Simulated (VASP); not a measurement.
# Rb2HgHF2 (P4/mmm) in VASP: single point with PBE+D3(BJ)

Aim: the single point of Rb2HgHF2 with PBE+D3(BJ).

Everything below comes from runs of VASP 6.6.1. Logs are shortened: lines on timing, memory, paths and dates and some standing lists are left out, and cuts for length are marked.

**1. The cell of the first run**

Symmetry: P4/mmm, No. 123, tetragonal system. Conventional cell: a = 2.925 Å, b = 2.925 Å, c = 12.646 Å, α = 90.00°, β = 90.00°, γ = 90.00°. Rb (site symmetry 4mm) has 4 H at 2.57 Å and 1 F at 2.88 Å and 5 Rb at 2.92 to 3.07 Å within 3.4 Å. Hg (site symmetry 4/mmm) has 2 F at 1.91 Å within 2.5 Å. H (site symmetry 4/mmm) has 8 Rb at 2.57 Å and 4 H at 2.92 Å within 3.4 Å. F (site symmetry 4mm) has 1 Hg at 1.91 Å within 2.5 Å.

**2. Single point, PBE+D3(BJ)**

File INCAR:

```
ALGO     = Normal         # electronic algorithm
EDIFF    = 1E-6           # SCF threshold, eV
ENCUT    = 520            # plane-wave cutoff, eV
GGA      = PE             # functional
ISIF     = 2              # what is computed and relaxed
ISMEAR   = 0              # smearing method
IVDW     = 12             # dispersion correction
LASPH    = True           # aspherical terms in the spheres
LCHARG   = False          # write CHGCAR
LREAL    = False          # projectors in reciprocal space
LWAVE    = False          # write WAVECAR
NBANDS   = 32             # bands
NELM     = 100            # most SCF steps
PREC     = Accurate       # precision mode
SIGMA    = 0.1            # smearing width, eV
```

File KPOINTS:

```
k-points
0
Gamma
  6 6 2
```

File POSCAR:

```
Rb2HgHF2
1.0
    2.9246764300      0.0000000000      0.0000000000
    0.0000000000      2.9246764300      0.0000000000
    0.0000000000      0.0000000000     12.6460272700
Rb Hg H F
2 1 1 2
Direct
    0.0000000000      0.0000000000      0.1212190900
    0.0000000000      0.0000000000      0.8787809100
    0.0000000000      0.0000000000      0.5000000000
    0.5000000000      0.5000000000      0.0000000000
    0.0000000000      0.0000000000      0.6510414000
    0.0000000000      0.0000000000      0.3489586000
```

Potentials or basis: VASP PAW PBE potentials, release 64 (Rb_sv, Hg, H, F).

Run with:

```bash
$ cat potpaw_PBE.64/Rb_sv/POTCAR potpaw_PBE.64/Hg/POTCAR potpaw_PBE.64/H/POTCAR potpaw_PBE.64/F/POTCAR > POTCAR
$ mpirun -np 1 vasp_std > vasp.out
```

OUTCAR:

```text
EDIFF = 1E-6
   ENCUT = 520
   GGA = PE
   ISIF = 2
   ISMEAR = 0
   IVDW = 12
   LASPH = True
   LREAL = False
   NELM = 100
   PREC = Accurate
 IVDW          = 12

 ion  position               nearest neighbor table
   1  0.000  0.000  0.121-   4 2.57   4 2.57   4 2.57   4 2.57   6 2.88   2 3.07   2 4.24   2 4.24
                             2 4.24   2 4.24   3 4.79   2 5.15   2 5.15   2 5.15   2 5.15
   2  0.000  0.000  0.879-   4 2.57   4 2.57   4 2.57   4 2.57   5 2.88   1 3.07   1 4.24   1 4.24
                             1 4.24   1 4.24   3 4.79   1 5.15   1 5.15   1 5.15   1 5.15
   3  0.000  0.000  0.500-   5 1.91   6 1.91   1 4.79   2 4.79
   4  0.500  0.500  0.000-   1 2.57   2 2.57   1 2.57   2 2.57   1 2.57   2 2.57   1 2.57   2 2.57

   5  0.000  0.000  0.651-   3 1.91   2 2.88
   6  0.000  0.000  0.349-   3 1.91   1 2.88

  LATTYP: Found a simple tetragonal cell.
 ALAT       =     2.9246764300
 C/A-ratio  =     4.3239064466

  Lattice vectors:

 A1 = (   2.9246764300,   0.0000000000,   0.0000000000)
 A2 = (   0.0000000000,   2.9246764300,   0.0000000000)
 A3 = (   0.0000000000,   0.0000000000,  12.6460272700)

Analysis of symmetry for initial positions (statically):
=====================================================================
 Subroutine PRICEL returns:
 Original cell was already a primitive cell.

 Routine SETGRP: Setting up the symmetry group for a
 simple tetragonal supercell.

 Subroutine GETGRP returns: Found 16 space group operations
 (whereof 16 operations were pure point group operations)
 out of a pool of 16 trial point group operations.

The static configuration has the point symmetry D_4h.

Analysis of symmetry for dynamics (positions and initial velocities):
=====================================================================
 Subroutine PRICEL returns:
 Original cell was already a primitive cell.

 Routine SETGRP: Setting up the symmetry group for a
 simple tetragonal supercell.

 Subroutine GETGRP returns: Found 16 space group operations
 (whereof 16 operations were pure point group operations)
 out of a pool of 16 trial point group operations.

The dynamic configuration has the point symmetry D_4h.

 Subroutine INISYM returns: Found 16 space group operations
 (whereof 16 operations are pure point group operations),
 and found     1 'primitive' translations

----------------------------------------------------------------------------------------

                                     Primitive cell

  volume of cell :     108.1707

  direct lattice vectors                    reciprocal lattice vectors
     2.924676430  0.000000000  0.000000000     0.341918166  0.000000000  0.000000000
     0.000000000  2.924676430  0.000000000     0.000000000  0.341918166  0.000000000
     0.000000000  0.000000000 12.646027270     0.000000000  0.000000000  0.079076217

  length of vectors
     2.924676430  2.924676430 12.646027270     0.341918166  0.341918166  0.079076217

  position of ions in fractional coordinates (direct lattice)
     0.000000000  0.000000000  0.121219090
     0.000000000  0.000000000  0.878780910
     0.000000000  0.000000000  0.500000000
     0.500000000  0.500000000  0.000000000
     0.000000000  0.000000000  0.651041400
     0.000000000  0.000000000  0.348958600

  ion indices of the primitive-cell ions
   primitive index   ion index
                 1           1
                 2           2
                 3           3
                 4           4
                 5           5
                 6           6

----------------------------------------------------------------------------------------

 KPOINTS: k-points

Automatic generation of k-mesh.
 Grid dimensions read from file:
 generate k-points for:    6    6    2

 Generating k-lattice:

  Cartesian coordinates                     Fractional coordinates (reciprocal lattice)
     0.056986361  0.000000000  0.000000000     0.166666667  0.000000000  0.000000000
     0.000000000  0.056986361  0.000000000     0.000000000  0.166666667  0.000000000
     0.000000000  0.000000000  0.039538109     0.000000000  0.000000000  0.500000000

  Length of vectors
     0.056986361  0.056986361  0.039538109

  Shift w.r.t. Gamma in fractional coordinates (k-lattice)
     0.000000000  0.000000000  0.000000000

 Subroutine IBZKPT returns following result:
 ===========================================

 Found     20 irreducible k-points:

 Following reciprocal coordinates:
            Coordinates               Weight
  0.000000  0.000000  0.000000      1.000000
  0.166667  0.000000  0.000000      4.000000
  0.333333  0.000000  0.000000      4.000000
  0.500000  0.000000  0.000000      2.000000
  0.166667  0.166667  0.000000      4.000000
  0.333333  0.166667  0.000000      8.000000
[... 12 lines left out ...]
  0.500000  0.333333  0.500000      4.000000
  0.500000  0.500000  0.500000      1.000000
   k-points           NKPTS =     20   k-points in BZ     NKDIM =     20   number of bands    NBANDS=     32
   number of dos      NEDOS =    301   number of ions     NIONS =      6
   total plane-waves  NPLWV =  55296
   dimension x,y,z NGX =    24 NGY =   24 NGZ =   96
   dimension x,y,z NGXF=    48 NGYF=   48 NGZF=  192
   ions per type =               2   1   1   2
   NGX,Y,Z   is equivalent  to a cutoff of  13.64, 13.64, 12.62 a.u.
   NGXF,Y,Z  is equivalent  to a cutoff of  27.28, 27.28, 25.24 a.u.
 SYSTEM =  unknown system
   PREC   = accura    normal or accurate (medium, high low for compatibility)
   ISTART =      0    job   : 0-new  1-cont  2-samecut
   ICHARG =      2    charge: 1-file 2-atom 10-const
   ISPIN  =      1    spin polarized calculation?
   LNONCOLLINEAR =      F non collinear calculations
   LSORBIT =      F    spin-orbit coupling
   LASPH  =      T    aspherical Exc in radial PAW
   ENCUT  =  520.0 eV  38.22 Ry    6.18 a.u.   5.44  5.44 23.51*2*pi/ulx,y,z
   NELM   =    100;   NELMIN=  2; NELMDL= -5     # of ELM steps
   EDIFF  = 0.1E-05   stopping-criterion for ELM
   LREAL  =      F    real-space projection
   EDIFFG = 0.1E-04   stopping-criterion for IOM
   NSW    =      0    number of steps for IOM
   IBRION =     -1    ionic relax: 0-MD 1-quasi-New 2-CG
   NFREE  =      0    steps in history (QN), initial steepest desc. (CG)
   ISIF   =      2    stress and relaxation
   ISYM   =      2    0-nonsym 1-usesym 2-fastsym
   POTIM  = 0.5000    time-step for ionic-motion
   TEBEG  =    0.0;   TEEND  =   0.0 temperature during run
   PSTRESS=    0.0 pullay stress
   NELECT =      45.0000    total number of electrons
   NUPDOWN=      -1.0000    fix difference up-down
   EMIN   =  10.00;   EMAX   =-10.00  energy-range for DOS
   EFERMI =   0.00;   METHOD = LEGACY
   ISMEAR =     0;   SIGMA  =   0.10  broadening in eV -4-tet -1-fermi 0-gaus
   EFERMI_NEDOS =   21; number of points for ismear=-14 and -15
   IALGO  =     38    algorithm
   IMIX   =      4    mixing-type and parameters
     AMIX     =   0.40;   BMIX     =  1.00
     AMIX_MAG =   1.60;   BMIX_MAG =  1.00
  volume/ion in A,a.u.               =      18.03       121.66
  Fermi-wavevector in a.u.,A,eV,Ry     =   1.222107  2.309447 20.320906  1.493544
  Thomas-Fermi vector in A             =   2.357265
   LORBIT       =      0    0 simple, 1 ext, 2 COOP (PROOUT), +10 PAW based schemes
   GGA     = PE    functional components
   LHFCALC =     F    Hartree Fock is set to
   AEXX    =    0.0000 exact exchange contribution
   IVDW    =    12    specifies the selected vdW correction
   LEPSILON=     F    determine dielectric tensor
   LRPA    =     F    only Hartree local field effects (RPA)
 non-spin polarized calculation
 Gauss-broadening in eV      SIGMA  =   0.10
  energy-cutoff  :      520.00
  volume of cell :      108.17
 maximum number of plane-waves:      2967
 NGX is ok and might be reduce to    24

 number of electron      44.9999969 magnetization

 Free energy of the ion-electron system (eV)
  ---------------------------------------------------
  ext. energy  EPLUGINS =         0.00000000
  ---------------------------------------------------
  free energy    TOTEN  =       -10.42456293 eV

  energy without entropy =      -10.41170654  energy(sigma->0) =      -10.41813474

 E-fermi :   3.3961     XC(G=0):  -9.2103

 val. band max:        3.3780943823   @ k =   0.1667   0.1667   0.5000
 cond. band min:       3.4403114784   @ k =   0.3333   0.0000   0.5000
 fundamental gap:      0.0622170962
 Fermi energy:         3.3961006045

 k-point     1 :       0.0000    0.0000    0.0000
  band No.  band energies     occupation
      1     -27.3432      2.00000
      2     -27.1202      2.00000
      3     -21.1294      2.00000
      4     -20.7548      2.00000
      5     -12.1542      2.00000
      6     -10.4886      2.00000
[... 24 lines left out ...]
     31      10.1642      0.00000
     32      10.1642      0.00000

 k-point     2 :       0.1667    0.0000    0.0000
  band No.  band energies     occupation
      1     -27.1982      2.00000
      2     -26.9802      2.00000
      3     -21.0890      2.00000
      4     -20.7151      2.00000
      5     -11.9697      2.00000
      6     -10.5380      2.00000
[... 24 lines left out ...]
     31       9.8488      0.00000
     32      10.4311      0.00000

 k-point     3 :       0.3333    0.0000    0.0000
  band No.  band energies     occupation
      1     -26.8860      2.00000
      2     -26.6799      2.00000
      3     -21.0074      2.00000
      4     -20.6346      2.00000
      5     -12.4002      2.00000
      6     -12.0169      2.00000
[... 24 lines left out ...]
     31       9.6309      0.00000
     32      10.0176      0.00000

 k-point     4 :       0.5000    0.0000    0.0000
  band No.  band energies     occupation
      1     -26.7170      2.00000
      2     -26.5179      2.00000
      3     -20.9660      2.00000
      4     -20.5935      2.00000
      5     -13.1648      2.00000
      6     -12.7632      2.00000
[... 24 lines left out ...]
     31       9.7131      0.00000
     32       9.9472      0.00000

 k-point     5 :       0.1667    0.1667    0.0000
  band No.  band energies     occupation
      1     -27.0551      2.00000
      2     -26.8417      2.00000
      3     -21.0500      2.00000
      4     -20.6767      2.00000
      5     -11.7913      2.00000
      6     -10.5022      2.00000
[... 444 lines left out ...]
     31       8.7141      0.00000
     32       9.3161      0.00000

 k-point    18 :       0.3333    0.3333    0.5000
  band No.  band energies     occupation
      1     -26.4508      2.00000
      2     -26.2566      2.00000
      3     -20.8958      2.00000
      4     -20.5244      2.00000
      5     -11.9061      2.00000
      6     -11.7211      2.00000
[... 24 lines left out ...]
     31       8.9997      0.00000
     32      10.7576      0.00000

 k-point    19 :       0.5000    0.3333    0.5000
  band No.  band energies     occupation
      1     -26.2908      2.00000
      2     -26.1015      2.00000
      3     -20.8578      2.00000
      4     -20.4866      2.00000
      5     -12.5478      2.00000
      6     -12.2498      2.00000
[... 24 lines left out ...]
     31       8.4921      0.00000
     32      10.9884      0.00000

 k-point    20 :       0.5000    0.5000    0.5000
  band No.  band energies     occupation
      1     -26.1346      2.00000
      2     -25.9493      2.00000
      3     -20.8213      2.00000
      4     -20.4499      2.00000
      5     -12.3084      2.00000
      6     -12.3084      2.00000
[... 24 lines left out ...]
     31       8.8017      0.00000
     32       8.9941      0.00000

------------------------ aborting loop because EDIFF is reached ----------------------------------------

 Edisp (eV)   -1.13850

 E8    (eV) :    -0.5405

  FORCE on cell =-STRESS in cart. coord.  units (eV):
  Direction    XX          YY          ZZ          XY          YZ          ZX
  --------------------------------------------------------------------------------------
  -------------------------------------------------------------------------------------
  Total      10.17098    10.17098    15.25570     0.00000     0.00000     0.00000
  in kB     150.64802   150.64802   225.96071     0.00000     0.00000     0.00000
  external pressure =      175.75 kB  Pullay stress =        0.00 kB

 VOLUME and BASIS-vectors are now :
 -----------------------------------------------------------------------------
  energy-cutoff  :      520.00
  volume of cell :      108.17
      direct lattice vectors                 reciprocal lattice vectors
     2.924676430  0.000000000  0.000000000     0.341918166  0.000000000  0.000000000
     0.000000000  2.924676430  0.000000000     0.000000000  0.341918166  0.000000000
     0.000000000  0.000000000 12.646027270     0.000000000  0.000000000  0.079076217

 POSITION                                       TOTAL-FORCE (eV/Angst)
 -----------------------------------------------------------------------------------
      0.00000      0.00000      1.53294         0.000000      0.000000      1.998569
      0.00000      0.00000     11.11309         0.000000      0.000000     -1.998569
      0.00000      0.00000      6.32301         0.000000      0.000000      0.000000
      1.46234      1.46234      0.00000         0.000000      0.000000      0.000000
      0.00000      0.00000      8.23309        -0.000000     -0.000000      4.806963
      0.00000      0.00000      4.41294         0.000000     -0.000000     -4.806963
 -----------------------------------------------------------------------------------
    total drift:                                0.000000      0.000000      0.000000

  FREE ENERGIE OF THE ION-ELECTRON SYSTEM (eV)
  ---------------------------------------------------
  free  energy   TOTEN  =       -11.5630645017 eV

  energy  without entropy=      -11.5502081129  energy(sigma->0) =      -11.55663631
```

Wall time 66 s (1 thread of Intel Xeon Platinum 8488C (Sapphire Rapids), shared host); peak memory 0.27 GiB.

What came out:

- Free energy: -11.5631 eV
- Pressure: 17.6 GPa
- Largest force: 4.807 eV/Å
- Band gap on the k mesh: zero (an odd number of electrons rules out a gap without spin polarisation)
- Dispersion energy per atom: -0.190 eV

Forces on the atoms (eV/Å):
```
Rb   0.000  0.000  1.999
Rb   0.000  0.000 -1.999
Hg   0.000  0.000  0.000
H    0.000  0.000  0.000
F    0.000  0.000  4.807
F    0.000  0.000 -4.807
```

Stress tensor (GPa, compression positive):
```
15.06  0.00  0.00
 0.00 15.06  0.00
 0.00  0.00 22.60
```

Caveat: the stress differs along the axes, from 15 to 23 GPa; spin-orbit coupling is left out, which moves the levels of the heavy elements; an odd number of electrons without spin polarisation forces a metal; a magnetic or distorted state may lie lower.

The gap in the log of VASP goes by the Fermi energy; the results here count the filled bands.